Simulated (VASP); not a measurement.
## TiC: relaxation of cell and atoms with PBE+D3(BJ)

Crystal: TiC.

```
Ti C
1.0
     0.00000    2.15000    2.15000
     2.15000    0.00000    2.15000
     2.15000    2.15000    0.00000
Ti C
1 1
Direct
  0.00000 0.00000 0.00000
  0.50000 0.50000 0.50000
```

- Program: VASP 6.6.1
- Task: relaxation of cell and atoms
- Functional: PBE
- Dispersion: D3(BJ)
- Potentials or basis: VASP PAW PBE potentials, release 64 (Ti_sv, C)
- Cutoff: 600 eV
- k mesh: 16 × 16 × 16
- Occupations: gaussian, width 0.1 eV
- Spin: no spin polarisation
- Dipole correction: no
- Further INCAR settings: ALGO = Normal; EDIFF = 1e-07; IBRION = 2; EDIFFG = -0.002; NSW = 100; ISIF = 3

| Property | Result |
| --- | --- |
| Relaxed volume | 9.88 Å³/atom |
| Relaxed cell | a = 3.035 Å, b = 3.035 Å, c = 3.035 Å, α = 60.00°, β = 60.00°, γ = 60.00° |
| Space group after relaxing (to 0.1 Å) | Fm-3m (No. 225) |
| Energy gained by relaxing | 0.3 meV/atom |
| Ionic steps | 3 |
| Pressure after relaxing | 0.0 GPa |
| Band gap on the k mesh | zero (bands 8 and 9 overlap by 1.11 eV) |
| Dispersion energy per atom | -0.458 eV |

Step by step:
```tsv
step	energy change (eV)	largest force (eV/Å)	pressure (GPa)	volume (Å³)
1	0.0000	0.0000	-1.54	19.88
2	0.0005	0.0000	2.12	19.60
3	-0.0006	0.0000	0.01	19.76
```

Final structure:
```xyz
2
Lattice="0.0000 2.1458 2.1458 2.1458 0.0000 2.1458 2.1458 2.1458 0.0000" Properties=species:S:1:pos:R:3 pbc="T T T"
Ti    0.0000    0.0000    0.0000
C     2.1458    2.1458    2.1458
```

Levels at points of the mesh, in eV from the Fermi level:
| k point | band 4 | band 5 | band 6 | band 7 | band 8 | band 9 | band 10 | band 11 | band 12 |
| --- | --- | --- | --- | --- | --- | --- | --- | --- | --- |
| (0.00, 0.00, 0.00) | -32.51 | -12.52 | 0.71 | 0.71 | 0.71 | 1.72 | 1.72 | 1.72 | 1.78 |
| (0.50, 0.00, 0.00) | -32.56 | -8.91 | -5.96 | -2.98 | -2.98 | 3.03 | 3.03 | 4.26 | 8.38 |
| (0.50, 0.50, 0.00) | -32.70 | -10.22 | -3.44 | -1.69 | -0.01 | -0.01 | 2.82 | 3.66 | 3.66 |

Wall time 91 s on 1 thread of Intel(R) Xeon(R) Processor (Emerald Rapids) (shared host), peak memory 0.19 GiB.
